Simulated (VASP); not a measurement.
Input of a VASP 6.6.1 run:

The input INCAR:

```
ALGO = Normal ; EDIFF = 1E-7
ENCUT = 520 ; GGA = CA
ISIF = 2 ; ISMEAR = 0
LASPH = T ; LCHARG = F
LREAL = F ; LWAVE = F
NBANDS = 26 ; NELM = 100
PREC = Accurate ; SIGMA = 0.01
```

KPOINTS

```
k-points
0
Gamma
  10 10 6
```

The input POSCAR:

```
Si
1.0
    6.8586134795     -1.9084045204      0.0019555789
    6.8586134795      1.9084045204      0.0019555789
   -0.7390757496      0.0000000000      6.2471364343
Si
8
Direct
    0.0552606046      0.0552606046      0.8732930166
    0.9447393954      0.9447393954      0.1267069834
    0.5589873878      0.5589873878      0.6532364387
    0.4410126122      0.4410126122      0.3467635613
    0.2124950298      0.2124950298      0.0571328847
    0.7875049702      0.7875049702      0.9428671153
    0.7270489240      0.7270489240      0.5856835381
    0.2729510760      0.2729510760      0.4143164619
```

Potentials or basis: VASP PAW LDA potentials, release 64 (Si).

The run is started by

```console
$ cat potpaw_LDA.64/Si/POTCAR > POTCAR
$ mpirun -np 1 vasp_std > vasp.out
```

Problem. Predict the pressure.

Solution. 0.1 GPa.

Problem. Estimate the band gap on the k mesh.

Solution. 0.13 eV (least direct gap 0.41 eV).

Problem. What does it give for the largest force?

Solution. 0.005 eV/Å.

Forces on the atoms (eV/Å):
```
Si  -0.005  0.000  0.001
Si   0.005  0.000 -0.001
Si  -0.002  0.000 -0.002
Si   0.002  0.000  0.002
Si  -0.003  0.000 -0.001
Si   0.003  0.000  0.001
Si   0.002  0.000 -0.001
Si  -0.002  0.000  0.001
```

A k mesh can miss the band edges.

Cost: the LDA single point behind this (8 atoms in its input) took 31 min (wall time) on one MPI rank of Intel Xeon 8481C. The host was shared with other jobs.
